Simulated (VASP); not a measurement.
A run of VASP 6.6.1 is set up as follows.

The input INCAR:

```
ALGO     = Normal         # electronic algorithm
EDIFF    = 1E-6           # SCF threshold, eV
ENCUT    = 520            # plane-wave cutoff, eV
GGA      = PE             # functional
ISIF     = 2              # what is computed and relaxed
ISMEAR   = -1             # smearing method
LASPH    = True           # aspherical terms in the spheres
LCHARG   = False          # write CHGCAR
LREAL    = Auto         
LWAVE    = False          # write WAVECAR
NBANDS   = 90             # bands
NELECT   = 134.0        
NELM     = 80             # most SCF steps
PREC     = Accurate       # precision mode
SIGMA    = 0.01           # smearing width, eV
```

KPOINTS

```
k-points
0
Gamma
  1 1 1
```

Contents of POSCAR:

```
NaSi16C16
1.0
    6.1879230300      0.0000000600      0.0000000000
   -3.0939615600      5.3588985100      0.0000000000
    0.0000000000      0.0000000000     10.1287833600
Si C Na
16 16 1
Direct
    0.3332616856      0.1631547935      0.9390348931
    0.1742418059      0.3372840494      0.4382688268
    0.0141617383      0.0056687021      0.6692271677
    0.0005312503      0.0017932790      0.1981517354
    0.3214938941      0.6597885693      0.9448685651
    0.1681125446      0.8317099086      0.4293493942
    0.0040679743      0.5050677849      0.6810660032
    0.0007517768      0.4967727967      0.2020450954
    0.8393312463      0.1744475936      1.0250067191
    0.6667645776      0.3370235425      0.4386213864
    0.4937518309      0.0055929349      0.6710043801
    0.5062184964      0.0022317963      0.1977654106
    0.8428608543      0.6586562412      0.9453810650
    0.6660925352      0.8290992919      0.4379995941
    0.5011155881      0.4993764978      0.6935798457
    0.5021811917      0.5001107905      0.1899296225
    0.3324417566      0.1642955130      0.7480073105
    0.1768884891      0.3372719200      0.2521066854
    0.0068010683     -0.0029287736      0.4838148695
    0.0027945048     -0.0015338973      0.0078194979
    0.3324047309      0.6734284990      0.7514434587
    0.1691685338      0.8330183864      0.2417461123
    0.0051816735      0.5063885787      0.4864150831
    0.0044358528      0.5032618167      0.0111113049
    0.8358117101      0.1699938799      0.6805841092
    0.6649596762      0.3375046116      0.2521448933
    0.4940457102     -0.0028229737      0.4848301939
    0.5005573089     -0.0008561517      0.0064494419
    0.8441931791      0.6726578125      0.7509408317
    0.6650228334      0.8260578087      0.2514581376
    0.5025849620      0.5017066408      0.5095047269
    0.5020781182      0.4995045092     -0.0053399306
   -0.2843211773     -0.0800002057      0.8431912991
```

Potentials or basis: VASP PAW PBE potentials, release 64 (Si, C, Na_pv).

Run with:

```bash
$ cat potpaw_PBE.64/Si/POTCAR potpaw_PBE.64/C/POTCAR potpaw_PBE.64/Na_pv/POTCAR > POTCAR
$ mpirun -np 1 vasp_gam > vasp.out
```

(1) Predict the largest force.

## Answers

(1) 0.420 eV/Å.

Caveat: the k points lie up to 1.17 Å⁻¹ apart; the cell carries a net charge on a neutralising background, which shifts energy and pressure.

Run time: the PBE single point behind this (33 atoms in its input) took 3.3 min (wall time) on one MPI rank of AMD EPYC 7R13 (Zen 3). The host was shared with other jobs, which can slow a run.
